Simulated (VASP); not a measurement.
# Lu (Im-3m) in VASP: notebook

The runs below take Lu through single point, with r2SCAN.

Program: VASP 6.6.1. These are calculated values, not measurements. Logs are shortened: lines on timing, memory, paths and dates and some standing lists are left out, and cuts for length are marked.

## 1. The cell of the first run

It takes space group Im-3m (No. 229, cubic). The conventional cell has a = 3.898 Å, b = 3.898 Å, c = 3.898 Å, α = 90.00°, β = 90.00°, γ = 90.00°. Within 4.4 Å of Lu (site symmetry m-3m) lie 14 Lu at 3.38 to 3.90 Å.

This isn't the form of Lu at room conditions, which is hcp.

## 2. Single point, r2SCAN

Input file POSCAR:

```
Lu
1.0
   -1.9489072159      1.9489072159      1.9489072159
    1.9489072159     -1.9489072159      1.9489072159
    1.9489072159      1.9489072159     -1.9489072159
Lu
1
Direct
    0.0000000000      0.0000000000      0.0000000000
```

Input file INCAR.step1:

```
SYSTEM = Lu
PREC = Accurate
ENCUT = 520
ISMEAR = -1
SIGMA = 0.1
LREAL = .False.
LASPH = .True.
NELM = 60
NBANDS = 18
GGA = PE
ALGO = Normal
EDIFF = 1E-4
LWAVE = .True.
LCHARG = .False.
```

Input file INCAR.step2:

```
SYSTEM = Lu
PREC = Accurate
ENCUT = 520
EDIFF = 1E-6
ISMEAR = -1
SIGMA = 0.1
LREAL = .False.
LASPH = .True.
NELM = 60
ALGO = Normal
ISIF = 2
LWAVE = .False.
LCHARG = .True.
METAGGA = R2SCAN
LMIXTAU = .True.
LELF = .True.
LVHAR = .True.
NBANDS = 18
ISTART = 1
```

Input file KPOINTS:

```
regular mesh
0
Gamma
  11 11 11
  0 0 0
```

Potentials or basis: VASP PAW PBE potentials, release 64 (Lu).

Command:

```console
cat potpaw_PBE.64/Lu/POTCAR > POTCAR
cp INCAR.step1 INCAR
mpirun -np 1 vasp_std > vasp.out
cp INCAR.step2 INCAR
mpirun -np 1 vasp_std > vasp.out
```

OUTCAR:

```text
SYSTEM = Lu
   PREC = Accurate
   ENCUT = 520
   EDIFF = 1E-6
   ISMEAR = -1
   LREAL = .False.
   LASPH = .True.
   NELM = 60
   ISIF = 2
   METAGGA = R2SCAN
   ISTART = 1

 ion  position               nearest neighbor table
   1  0.000  0.000  0.000-

  LATTYP: Found a body centered cubic cell.
 ALAT       =     3.8978144318

  Lattice vectors:

 A1 = (  -1.9489072159,   1.9489072159,   1.9489072159)
 A2 = (   1.9489072159,  -1.9489072159,   1.9489072159)
 A3 = (   1.9489072159,   1.9489072159,  -1.9489072159)

Analysis of symmetry for initial positions (statically):
=====================================================================
 Subroutine PRICEL returns:
 Original cell was already a primitive cell.

 Routine SETGRP: Setting up the symmetry group for a
 body centered cubic supercell.

 Subroutine GETGRP returns: Found 48 space group operations
 (whereof 48 operations were pure point group operations)
 out of a pool of 48 trial point group operations.

The static configuration has the point symmetry O_h .

Analysis of symmetry for dynamics (positions and initial velocities):
=====================================================================
 Subroutine PRICEL returns:
 Original cell was already a primitive cell.

 Routine SETGRP: Setting up the symmetry group for a
 body centered cubic supercell.

 Subroutine GETGRP returns: Found 48 space group operations
 (whereof 48 operations were pure point group operations)
 out of a pool of 48 trial point group operations.

The dynamic configuration has the point symmetry O_h .

 Subroutine INISYM returns: Found 48 space group operations
 (whereof 48 operations are pure point group operations),
 and found     1 'primitive' translations

----------------------------------------------------------------------------------------

                                     Primitive cell

  volume of cell :      29.6097

  direct lattice vectors                    reciprocal lattice vectors
    -1.948907216  1.948907216  1.948907216     0.000000000  0.256554030  0.256554030
     1.948907216 -1.948907216  1.948907216     0.256554030  0.000000000  0.256554030
     1.948907216  1.948907216 -1.948907216     0.256554030  0.256554030  0.000000000

  length of vectors
     3.375606317  3.375606317  3.375606317     0.362822188  0.362822188  0.362822188

  position of ions in fractional coordinates (direct lattice)
     0.000000000  0.000000000  0.000000000

  ion indices of the primitive-cell ions
   primitive index   ion index
                 1           1

----------------------------------------------------------------------------------------

 KPOINTS: regular mesh

Automatic generation of k-mesh.
 Grid dimensions read from file:
 generate k-points for:   11   11   11

 Generating k-lattice:

  Cartesian coordinates                     Fractional coordinates (reciprocal lattice)
     0.000000000  0.023323094  0.023323094     0.090909091  0.000000000  0.000000000
     0.023323094  0.000000000  0.023323094     0.000000000  0.090909091  0.000000000
     0.023323094  0.023323094  0.000000000     0.000000000  0.000000000  0.090909091

  Length of vectors
     0.032983835  0.032983835  0.032983835

  Shift w.r.t. Gamma in fractional coordinates (k-lattice)
     0.000000000  0.000000000  0.000000000

 Subroutine IBZKPT returns following result:
 ===========================================

 Found     56 irreducible k-points:

 Following reciprocal coordinates:
            Coordinates               Weight
  0.000000  0.000000  0.000000      1.000000
  0.090909  0.000000  0.000000     12.000000
  0.181818  0.000000  0.000000     12.000000
  0.272727  0.000000  0.000000     12.000000
  0.363636  0.000000  0.000000     12.000000
  0.454545  0.000000  0.000000     12.000000
[... 16 lines left out ...]
  0.272727  0.181818  0.090909     48.000000
  0.363636  0.181818  0.090909     24.000000
 [... further k-points ...]
   k-points           NKPTS =     56   k-points in BZ     NKDIM =     56   number of bands    NBANDS=     18
   number of dos      NEDOS =    301   number of ions     NIONS =      1
   total plane-waves  NPLWV =  21952
   dimension x,y,z NGX =    28 NGY =   28 NGZ =   28
   dimension x,y,z NGXF=    56 NGYF=   56 NGZF=   56
   ions per type =               1
   NGX,Y,Z   is equivalent  to a cutoff of  13.79, 13.79, 13.79 a.u.
   NGXF,Y,Z  is equivalent  to a cutoff of  27.58, 27.58, 27.58 a.u.
 SYSTEM =  Lu
   PREC   = accura    normal or accurate (medium, high low for compatibility)
   ISTART =      1    job   : 0-new  1-cont  2-samecut
   ICHARG =      0    charge: 1-file 2-atom 10-const
   ISPIN  =      1    spin polarized calculation?
   LNONCOLLINEAR =      F non collinear calculations
   LSORBIT =      F    spin-orbit coupling
   LASPH  =      T    aspherical Exc in radial PAW
   ENCUT  =  520.0 eV  38.22 Ry    6.18 a.u.   6.28  6.28  6.28*2*pi/ulx,y,z
   NELM   =     60;   NELMIN=  2; NELMDL=  0     # of ELM steps
   EDIFF  = 0.1E-05   stopping-criterion for ELM
   LREAL  =      F    real-space projection
   EDIFFG = 0.1E-04   stopping-criterion for IOM
   NSW    =      0    number of steps for IOM
   IBRION =     -1    ionic relax: 0-MD 1-quasi-New 2-CG
   NFREE  =      0    steps in history (QN), initial steepest desc. (CG)
   ISIF   =      2    stress and relaxation
   ISYM   =      2    0-nonsym 1-usesym 2-fastsym
   POTIM  = 0.5000    time-step for ionic-motion
   TEBEG  =    0.0;   TEEND  =   0.0 temperature during run
   PSTRESS=    0.0 pullay stress
   NELECT =      25.0000    total number of electrons
   NUPDOWN=      -1.0000    fix difference up-down
   EMIN   =  10.00;   EMAX   =-10.00  energy-range for DOS
   EFERMI =   0.00;   METHOD = LEGACY
   ISMEAR =    -1;   SIGMA  =   0.10  broadening in eV -4-tet -1-fermi 0-gaus
   EFERMI_NEDOS =   21; number of points for ismear=-14 and -15
   IALGO  =     38    algorithm
   IMIX   =      4    mixing-type and parameters
     AMIX     =   0.40;   BMIX     =  1.00
     AMIX_MAG =   1.60;   BMIX_MAG =  1.00
  volume/ion in A,a.u.               =      29.61       199.82
  Fermi-wavevector in a.u.,A,eV,Ry     =   1.547309  2.923990 32.574588  2.394165
  Thomas-Fermi vector in A             =   2.652421
   LORBIT       =      0    0 simple, 1 ext, 2 COOP (PROOUT), +10 PAW based schemes
   METAGGA = R2SCAN    functional components
   LHFCALC =     F    Hartree Fock is set to
   AEXX    =    0.0000 exact exchange contribution
   IVDW    =     0    specifies the selected vdW correction
   LEPSILON=     F    determine dielectric tensor
   LRPA    =     F    only Hartree local field effects (RPA)
 non-spin polarized calculation
  energy-cutoff  :      520.00
  volume of cell :       29.61
 maximum number of plane-waves:       806
 NGX is ok and might be reduce to    28

 number of electron      24.9999993 magnetization

 Free energy of the ion-electron system (eV)
  ---------------------------------------------------
  ext. energy  EPLUGINS =         0.00000000
  ---------------------------------------------------
  free energy    TOTEN  =       -37.97961775 eV

  energy without entropy =      -37.91613099  energy(sigma->0) =      -37.94787437

 E-fermi :   2.2491     XC(G=0): -11.5109

 val. band max:        2.2278839509   @ k =  -0.3636   0.4545   0.0909
 cond. band min:       2.2743429910   @ k =   0.1818   0.1818   0.1818
 fundamental gap:      0.0464590401
 Fermi energy:         2.2490788915

 k-point     1 :       0.0000    0.0000    0.0000
  band No.  band energies     occupation
      1     -55.8968      2.00000
      2     -25.6611      2.00000
      3     -25.6611      2.00000
      4     -25.6611      2.00000
      5      -4.1228      2.00000
      6      -3.1376      2.00000
[... 10 lines left out ...]
     17       6.8553      0.00000
     18      14.3227      0.00000

 k-point     2 :       0.0909    0.0000    0.0000
  band No.  band energies     occupation
      1     -55.8943      2.00000
      2     -25.7006      2.00000
      3     -25.6734      2.00000
      4     -25.6613      2.00000
      5      -3.8762      2.00000
      6      -3.1355      2.00000
[... 10 lines left out ...]
     17       6.8525      0.00000
     18      14.5557      0.00000

 k-point     3 :       0.1818    0.0000    0.0000
  band No.  band energies     occupation
      1     -55.8876      2.00000
      2     -25.8050      2.00000
      3     -25.7064      2.00000
      4     -25.6617      2.00000
      5      -3.1760      2.00000
      6      -3.1308      2.00000
[... 10 lines left out ...]
     17       6.8873      0.00000
     18      14.7793      0.00000

 k-point     4 :       0.2727    0.0000    0.0000
  band No.  band energies     occupation
      1     -55.8788      2.00000
      2     -25.9382      2.00000
      3     -25.7493      2.00000
      4     -25.6622      2.00000
      5      -3.1274      2.00000
      6      -3.1071      2.00000
[... 10 lines left out ...]
     17       7.0353      0.00000
     18      13.8798      0.00000

 k-point     5 :       0.3636    0.0000    0.0000
  band No.  band energies     occupation
      1     -55.8707      2.00000
      2     -26.0572      2.00000
      3     -25.7883      2.00000
      4     -25.6628      2.00000
      5      -3.1276      2.00000
      6      -3.1029      2.00000
[... 10 lines left out ...]
     17       8.1791      0.00000
     18      12.3762      0.00000

 k-point     6 :       0.4545    0.0000    0.0000
  band No.  band energies     occupation
      1     -55.8659      2.00000
      2     -26.1266      2.00000
      3     -25.8114      2.00000
      4     -25.6631      2.00000
      5      -3.1292      2.00000
      6      -3.1126      2.00000
[... 307 lines left out ...]
 k-point    21 :      -0.0909    0.0909    0.0909
  band No.  band energies     occupation
      1     -55.8918      2.00000
      2     -25.7136      2.00000
      3     -25.6860      2.00000
      4     -25.6860      2.00000
      5      -3.6342      2.00000
      6      -3.1347      2.00000
[... 10 lines left out ...]
     17       7.1701      0.00000
     18      15.2228      0.00000

 k-point    22 :       0.1818    0.1818    0.0909
  band No.  band energies     occupation
      1     -55.8703      2.00000
      2     -26.0273      2.00000
      3     -25.7793      2.00000
      4     -25.7221      2.00000
      5      -3.1114      2.00000
      6      -3.1082      2.00000
[... 10 lines left out ...]
     17       8.7295      0.00000
     18      11.7588      0.00000

 k-point    23 :       0.2727    0.1818    0.0909
  band No.  band energies     occupation
      1     -55.8656      2.00000
      2     -26.0492      2.00000
      3     -25.8420      2.00000
      4     -25.7332      2.00000
      5      -3.1163      2.00000
      6      -3.1068      2.00000
[... 10 lines left out ...]
     17       9.4140      0.00000
     18      10.4045      0.00000

 k-point    24 :       0.3636    0.1818    0.0909
  band No.  band energies     occupation
      1     -55.8639      2.00000
      2     -26.0499      2.00000
      3     -25.8738      2.00000
      4     -25.7363      2.00000
      5      -3.1167      2.00000
      6      -3.1076      2.00000
[... 10 lines left out ...]
     17       8.9345      0.00000
     18      10.7521      0.00000

 [... further k-points ...]

------------------------ aborting loop because EDIFF is reached ----------------------------------------

  FORCE on cell =-STRESS in cart. coord.  units (eV):
  Direction    XX          YY          ZZ          XY          YZ          ZX
  --------------------------------------------------------------------------------------
  -------------------------------------------------------------------------------------
  Total        0.0417173      0.0417173      0.0417173      0.0000000      0.0000000     -0.0000000
  in kB        2.2573188      2.2573188      2.2573188      0.0000000      0.0000000     -0.0000000
  external PRESSURE =       2.2573188 kB  Pullay stress =       0.0000000 kB

 VOLUME and BASIS-vectors are now :
 -----------------------------------------------------------------------------
  energy-cutoff  :      520.00
  volume of cell :       29.61
      direct lattice vectors                 reciprocal lattice vectors
    -1.948907216  1.948907216  1.948907216     0.000000000  0.256554030  0.256554030
     1.948907216 -1.948907216  1.948907216     0.256554030  0.000000000  0.256554030
     1.948907216  1.948907216 -1.948907216     0.256554030  0.256554030  0.000000000

 POSITION                                       TOTAL-FORCE (eV/Angst)
 -----------------------------------------------------------------------------------
      0.00000      0.00000      0.00000         0.000000      0.000000      0.000000
 -----------------------------------------------------------------------------------
    total drift:                               -0.000000     -0.000000     -0.000000

  FREE ENERGIE OF THE ION-ELECTRON SYSTEM (eV)
  ---------------------------------------------------
  free  energy   TOTEN  =       -37.9796177528 eV

  energy  without entropy=      -37.9161309877  energy(sigma->0) =      -37.94787437
```

Run time: 4.1 min. Hardware: 1 thread of Intel Xeon 8259CL, shared host; peak memory 0.2 GiB.

Results:

| Item | Value |
| --- | --- |
| Free energy | -37.9796 eV |
| Pressure | 0.2 GPa |
| Band gap on the k mesh | zero (an odd number of electrons rules out a gap without spin polarisation) |

Caveat: the PAW data sets were made with another functional, which shifts forces and pressure a little; spin-orbit coupling is left out, which moves the levels of the heavy elements.

## 3. Single point, r2SCAN (26.06 Å³/atom)

This run uses another cell than the first one, of 26.06 Å³/atom.

Input file POSCAR:

```
Lu
1.0
   -1.8676065468      1.8676065468      1.8676065468
    1.8676065468     -1.8676065468      1.8676065468
    1.8676065468      1.8676065468     -1.8676065468
Lu
1
Direct
    0.0000000000      0.0000000000      0.0000000000
```

Input file INCAR.step1:

```
ALGO = Normal ; EDIFF = 1E-4
ENCUT = 520 ; GGA = PE
ISMEAR = -1 ; LASPH = True
LCHARG = False ; LREAL = False
LWAVE = True ; NBANDS = 18
NELM = 100 ; PREC = Accurate
SIGMA = 0.1
```

Input file INCAR.step2:

```
ALGO = Normal ; EDIFF = 1E-6
ENCUT = 520 ; ISIF = 2
ISMEAR = -1 ; ISTART = 1
LASPH = True ; LCHARG = False
LMIXTAU = True ; LREAL = False
LWAVE = False ; METAGGA = R2SCAN
NBANDS = 18 ; NELM = 100
PREC = Accurate ; SIGMA = 0.1
```

Input file KPOINTS:

```
k-points
0
Gamma
  13 13 13
```

Potentials or basis: VASP PAW PBE potentials, release 64 (Lu).

Command:

```console
cat potpaw_PBE.64/Lu/POTCAR > POTCAR
cp INCAR.step1 INCAR
mpirun -np 1 vasp_std > vasp.out
cp INCAR.step2 INCAR
mpirun -np 1 vasp_std > vasp.out
```

It took 2.3 min on 1 thread of Intel Xeon 8259CL, shared host; peak memory 0.18 GiB.

The run converged. Its results:

```
Free energy            : -37.8974 eV
Pressure               : 7.4 GPa
Band gap on the k mesh : zero (an odd number of electrons rules out a gap without spin polarisation)
```

Levels at points of the mesh, in eV from the Fermi level:
| k point | band 8 | band 9 | band 10 | band 11 | band 12 | band 13 | band 14 | band 15 | band 16 | band 17 |
| --- | --- | --- | --- | --- | --- | --- | --- | --- | --- | --- |
| (0.00, 0.00, 0.00) | -5.21 | -5.08 | -5.08 | -5.08 | -5.05 | 2.58 | 2.58 | 2.58 | 4.99 | 4.99 |

Caveat: the cell stands under pressure; the PAW data sets were made with another functional, which shifts forces and pressure a little; spin-orbit coupling is left out, which moves the levels of the heavy elements.

## 4. Single point, r2SCAN (27.24 Å³/atom)

This run uses another cell than the first one, of 27.24 Å³/atom.

Input file POSCAR:

```
Lu
1.0
   -1.8954853815      1.8954853815      1.8954853815
    1.8954853815     -1.8954853815      1.8954853815
    1.8954853815      1.8954853815     -1.8954853815
Lu
1
Direct
    0.0000000000      0.0000000000      0.0000000000
```

Input file INCAR.step1:

```
ALGO = Normal
EDIFF = 1E-4
ENCUT = 520
GGA = PE
ISMEAR = -1
LASPH = T
LCHARG = F
LREAL = F
LWAVE = T
NBANDS = 18
NELM = 100
PREC = Accurate
SIGMA = 0.1
```

Input file INCAR.step2:

```
ALGO = Normal
EDIFF = 1E-6
ENCUT = 520
ISIF = 2
ISMEAR = -1
ISTART = 1
LASPH = T
LCHARG = F
LMIXTAU = T
LREAL = F
LWAVE = F
METAGGA = R2SCAN
NBANDS = 18
NELM = 100
PREC = Accurate
SIGMA = 0.1
```

KPOINTS is that of step 3.

Command:

```console
cat potpaw_PBE.64/Lu/POTCAR > POTCAR
cp INCAR.step1 INCAR
mpirun -np 1 vasp_std > vasp.out
cp INCAR.step2 INCAR
mpirun -np 1 vasp_std > vasp.out
```

It took 2.2 min on 1 thread of Intel Xeon 8259CL, shared host; peak memory 0.18 GiB.

Results (log left out):

```yaml
Free_energy: -37.9428 eV
Pressure: 4.4 GPa
Band_gap_on_the_k_mesh: zero (an odd number of electrons rules out a gap without spin polarisation)
```

Levels at points of the mesh, in eV from the Fermi level:
| k point | band 9 | band 10 | band 11 | band 12 | band 13 | band 14 | band 15 | band 16 |
| --- | --- | --- | --- | --- | --- | --- | --- | --- |
| (0.00, 0.00, 0.00) | -5.15 | -5.15 | -5.15 | -5.13 | 2.54 | 2.54 | 2.54 | 4.85 |

Caveat: the cell stands under pressure; the PAW data sets were made with another functional, which shifts forces and pressure a little; spin-orbit coupling is left out, which moves the levels of the heavy elements.

[end of part 1 of 2]

The gap in the log of VASP goes by the Fermi energy; the results here count the filled bands.